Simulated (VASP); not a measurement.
# Mn (P6/mmm) in VASP: notebook, part 2 of 2

VASP 6.6.1.

## 4. Single point, LDA, collinear spin, ferromagnetic start (9.30 Å³/atom)

This run uses another cell than the first one, of 9.30 Å³/atom.

File INCAR:

```
SYSTEM = Mn
  PREC = Accurate
  ENCUT = 520
  EDIFF = 1E-6
  ISMEAR = -1
  SIGMA = 0.05
  LREAL = .False.
  LASPH = .True.
  NELM = 150
  ALGO = Normal
  ISIF = 2
  LWAVE = .False.
  LCHARG = .True.
  ISPIN = 2
  MAGMOM = 3 3 3
  LORBIT = 11
  LMAXMIX = 4
  GGA = CA
  LELF = .True.
  LVHAR = .True.
  NBANDS = 30
```

File KPOINTS:

```
Automatic mesh
0
Gamma
  13 13 17
  0 0 0
```

File POSCAR:

```
Mn
1.0
    3.7101515122      0.0000000000      0.0000000000
   -1.8550757561      3.2130854615      0.0000000000
    0.0000000000      0.0000000000      2.3392972556
Mn
3
Direct
    0.0000000000      0.0000000000      0.0000000000
    0.3333333333      0.6666666667      0.5000000000
    0.6666666667      0.3333333333      0.5000000000
```

Potentials or basis: VASP PAW LDA potentials, release 64 (Mn_pv).

Run with:

```bash
$ cat potpaw_LDA.64/Mn_pv/POTCAR > POTCAR
$ mpirun -np 1 vasp_std > vasp.out
```

OUTCAR:

```text
SYSTEM = Mn
   PREC = Accurate
   ENCUT = 520
   EDIFF = 1E-6
   ISMEAR = -1
   LREAL = .False.
   LASPH = .True.
   NELM = 150
   ISIF = 2
   ISPIN = 2
   LORBIT = 11
   GGA = CA

 ion  position               nearest neighbor table
   1  0.000  0.000  0.000-   2 2.44   3 2.44   2 2.44   3 2.44   3 2.44   3 2.44   2 2.44   2 2.44
                             3 2.44   3 2.44   2 2.44   2 2.44
   2  0.333  0.667  0.500-   3 2.14   3 2.14   3 2.14   1 2.44   1 2.44   1 2.44   1 2.44   1 2.44
                             1 2.44   3 3.17   3 3.17   3 3.17   3 3.17   3 3.17   3 3.17
   3  0.667  0.333  0.500-   2 2.14   2 2.14   2 2.14   1 2.44   1 2.44   1 2.44   1 2.44   1 2.44
                             1 2.44   2 3.17   2 3.17   2 3.17   2 3.17   2 3.17   2 3.17

  LATTYP: Found a hexagonal cell.
 ALAT       =     3.7101515122
 C/A-ratio  =     0.6305125944

  Lattice vectors:

 A1 = (   3.7101515122,   0.0000000000,   0.0000000000)
 A2 = (  -1.8550757561,   3.2130854615,   0.0000000000)
 A3 = (   0.0000000000,   0.0000000000,   2.3392972556)

Analysis of symmetry for initial positions (statically):
=====================================================================
 Subroutine PRICEL returns:
 Original cell was already a primitive cell.

 Routine SETGRP: Setting up the symmetry group for a
 hexagonal supercell.

 Subroutine GETGRP returns: Found 24 space group operations
 (whereof 24 operations were pure point group operations)
 out of a pool of 24 trial point group operations.

The static configuration has the point symmetry D_6h.

Analysis of symmetry for dynamics (positions and initial velocities):
=====================================================================
 Subroutine PRICEL returns:
 Original cell was already a primitive cell.

 Routine SETGRP: Setting up the symmetry group for a
 hexagonal supercell.

 Subroutine GETGRP returns: Found 24 space group operations
 (whereof 24 operations were pure point group operations)
 out of a pool of 24 trial point group operations.

The dynamic configuration has the point symmetry D_6h.

Analysis of structural, dynamic, and magnetic symmetry:
[... 165 lines left out ...]
 val. band max:       12.4421176726   @ k =   0.3077   0.0769   0.4706
 cond. band min:      12.4432507370   @ k =   0.4615   0.0769   0.0588
 fundamental gap:      0.0011330644
 Fermi energy:        12.4430170276

 spin component 1

 k-point     1 :       0.0000    0.0000    0.0000
  band No.  band energies     occupation
      1     -35.6566      1.00000
      2     -35.6566      1.00000
      3     -35.1559      1.00000
      4     -35.1559      1.00000
      5     -34.9174      1.00000
      6     -34.6060      1.00000
[... 781 lines left out ...]
     29      25.6013      0.00000
     30      27.1051      0.00000

 [... further k-points ...]

 spin component 2

 k-point     1 :       0.0000    0.0000    0.0000
  band No.  band energies     occupation
      1     -35.6568      1.00000
      2     -35.6568      1.00000
      3     -35.1559      1.00000
      4     -35.1559      1.00000
      5     -34.9175      1.00000
      6     -34.6061      1.00000
[... 781 lines left out ...]
     29      25.6012      0.00000
     30      27.1050      0.00000

 [... further k-points ...]

------------------------ aborting loop because EDIFF is reached ----------------------------------------

  FORCE on cell =-STRESS in cart. coord.  units (eV):
  Direction    XX          YY          ZZ          XY          YZ          ZX
  --------------------------------------------------------------------------------------
  -------------------------------------------------------------------------------------
  Total        6.0037834      6.0037834      5.4617482      0.0000000     -0.0000000     -0.0000000
  in kB      344.9342068    344.9342068    313.7927641      0.0000000     -0.0000000     -0.0000000
  external PRESSURE =     334.5537259 kB  Pullay stress =       0.0000000 kB

 VOLUME and BASIS-vectors are now :
 -----------------------------------------------------------------------------
  energy-cutoff  :      520.00
  volume of cell :       27.89
      direct lattice vectors                 reciprocal lattice vectors
     3.710151512  0.000000000  0.000000000     0.269530772  0.155613664  0.000000000
    -1.855075756  3.213085461  0.000000000     0.000000000  0.311227327  0.000000000
     0.000000000  0.000000000  2.339297256     0.000000000  0.000000000  0.427478807

 POSITION                                       TOTAL-FORCE (eV/Angst)
 -----------------------------------------------------------------------------------
      0.00000      0.00000      0.00000         0.000000      0.000000      0.000000
     -0.00000      2.14206      1.16965        -0.000000     -0.000000     -0.000000
      1.85508      1.07103      1.16965        -0.000000      0.000000      0.000000
 -----------------------------------------------------------------------------------
    total drift:                               -0.000000      0.000000     -0.000000

  FREE ENERGIE OF THE ION-ELECTRON SYSTEM (eV)
  ---------------------------------------------------
  free  energy   TOTEN  =       -30.0894153364 eV

  energy  without entropy=      -30.0670645532  energy(sigma->0) =      -30.07823994

 total charge

# of ion       s       p       d       tot
------------------------------------------
    1        0.462   6.481   5.329  12.272
    2        0.493   6.503   5.402  12.398
    3        0.493   6.503   5.402  12.398
--------------------------------------------------
tot          1.448  19.488  16.133  37.069

 magnetization (x)

# of ion       s       p       d       tot
------------------------------------------
    1        0.000   0.000   0.000   0.000
    2       -0.000   0.000  -0.000  -0.000
    3       -0.000   0.000  -0.000  -0.000
--------------------------------------------------
tot         -0.000   0.000  -0.000  -0.000
```

OSZICAR:

```text
N       E                     dE             d eps       ncg     rms          rms(c)
DAV:   1     0.429423122956E+03    0.42942E+03   -0.21397E+04 23960   0.189E+03
DAV:   2    -0.824060117468E+01   -0.43766E+03   -0.41832E+03 22764   0.498E+02
DAV:   3    -0.304996680663E+02   -0.22259E+02   -0.21939E+02 24084   0.132E+02
DAV:   4    -0.307622164833E+02   -0.26255E+00   -0.26248E+00 25062   0.146E+01
DAV:   5    -0.307673965956E+02   -0.51801E-02   -0.51800E-02 24552   0.203E+00    0.355E+01
DAV:   6    -0.305722182420E+02    0.19518E+00   -0.16658E+01 24840   0.478E+01    0.125E+01
DAV:   7    -0.374635675001E+02   -0.68913E+01   -0.47513E+01 25188   0.712E+01    0.351E+01
DAV:   8    -0.301142936321E+02    0.73493E+01   -0.37526E+01 24930   0.320E+01    0.348E+00
DAV:   9    -0.301115320434E+02    0.27616E-02   -0.26133E-01 23478   0.400E+00    0.133E+00
DAV:  10    -0.300945251246E+02    0.17007E-01   -0.12445E-02 26028   0.113E+00    0.882E-01
DAV:  11    -0.300895237480E+02    0.50014E-02   -0.35973E-03 23432   0.570E-01    0.306E-01
DAV:  12    -0.300894175048E+02    0.10624E-03   -0.77922E-04 23838   0.309E-01    0.107E-01
DAV:  13    -0.300894139873E+02    0.35175E-05   -0.86511E-05 25272   0.116E-01    0.404E-02
DAV:  14    -0.300894149904E+02   -0.10031E-05   -0.91399E-06 24198   0.297E-02    0.163E-02
DAV:  15    -0.300894153364E+02   -0.34591E-06   -0.77044E-07 12768   0.743E-03
   1 F= -.30089415E+02 E0= -.30078240E+02  d E =-.223508E-01  mag=     0.0001
```

stdout:

```text
POSCAR found type information on POSCAR Mn
 POSCAR found :  1 types and       3 ions
 scaLAPACK will be used
 LDA part: xc-table for (Slater(with rela. corr.)+CA(PZ))
 , standard interpolation
 POSCAR, INCAR and KPOINTS ok, starting setup
 FFT: planning ... GRIDC
 FFT: planning ... GRID_SOFT
 FFT: planning ... GRID
 WAVECAR not read
 entering main loop
```

It took 2.3 min on 1 thread of Intel Xeon 6975P-C (Granite Rapids), shared host; peak memory 0.29 GiB.

What came out:

* Free energy: -30.0894 eV
* Pressure: 33.5 GPa
* Net moment: 0.00 μB per cell
* Valence electrons inside the program's atomic spheres: Mn 12.27, 12.40 (each value once)

Caveat: the cell stands under pressure; the moments typed at the start vanished in this run.
